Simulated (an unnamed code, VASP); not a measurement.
## Nb: VASP beside the unnamed code

The input INCAR:

```
PREC = Accurate ; ENCUT = 520
EDIFF = 1E-6 ; ISMEAR = -1
SIGMA = 0.1 ; LREAL = False
LASPH = True ; NELM = 60
ALGO = Normal ; ISIF = 2
LWAVE = False ; LCHARG = True
LELF = True ; LVHAR = True
NBANDS = 34
```

The input KPOINTS:

```
Automatic mesh
0
Gamma
  15 15 4
```

The input POSCAR:

```
Nb
1.0
    2.7272737125      0.0000000000      0.0000000000
   -1.3636368562      2.3618883181      0.0000000000
    0.0000000000      0.0000000000     10.0799273136
Nb
4
Direct
    0.0000000000      1.0000000000      0.0000000000
    0.0000000000      1.0000000000      0.5000000000
    0.3333333333      0.6666666667      0.2500000000
    0.6666666667      0.3333333333      0.7500000000
```

Input for the unnamed code:

```yaml
crystal:
  lattice:
    - [2.7272737125, 0.0, 0.0]
    - [-1.3636368562, 2.3618883181, 0.0]
    - [0.0, 0.0, 10.0799273136]
  atoms:
    - { symbol: Nb, position: [0.0, 1.0, 0.0] }
    - { symbol: Nb, position: [0.0, 1.0, 0.5] }
    - { symbol: Nb, position: [0.3333333333, 0.6666666667, 0.25] }
    - { symbol: Nb, position: [0.6666666667, 0.3333333333, 0.75] }
hamiltonian:
  xc: lda
  pseudopotentials:
    kind: paw
    paw:
      Nb: "pseudopotentials/Nb.paw"
basis:
  ecutwfc: 420
  fft_grid_basis: typed
kpoints:
  mp_grid: { grid: [15, 15, 4], shift: [0, 0, 0] }
magnetization:
  spin_polarized: false
scf:
  occupations: { method: fermi_dirac, width: 0.1 }
  lower_state_search: "off"
output:
  stress: true
  write_density: true
  write_potential: true
  elf: true
  volumetric_format: npy
```

Alike in both runs: task single point; functional LDA; k mesh 15 × 15 × 4; occupations fermi-dirac, width 0.1 eV; no spin polarisation.

|  | VASP | unnamed code |
| --- | --- | --- |
| version | VASP 6.6.1 | unnamed code |
| potentials or method | VASP PAW LDA potentials, release 64 (Nb_sv) | plane waves (420 eV) with PAW, scalar-relativistic |
| plane-wave cutoff (eV) | 520 | 420 |
| valence electrons in the cell | 52 | 52 |

|  | VASP | unnamed code | unnamed code less VASP |
| --- | --- | --- | --- |
| pressure (GPa) | 17.5 | 17.6 | +0.12 |
| traceless stress, the component that is largest in VASP (GPa) | -0.95 | -0.94 | +0.005 |

The unnamed code warns that its potentials were made for another functional, while VASP's fit it. LDA's correlation is that of Perdew and Zunger in VASP and of Perdew and Wang (1992) in the unnamed code.
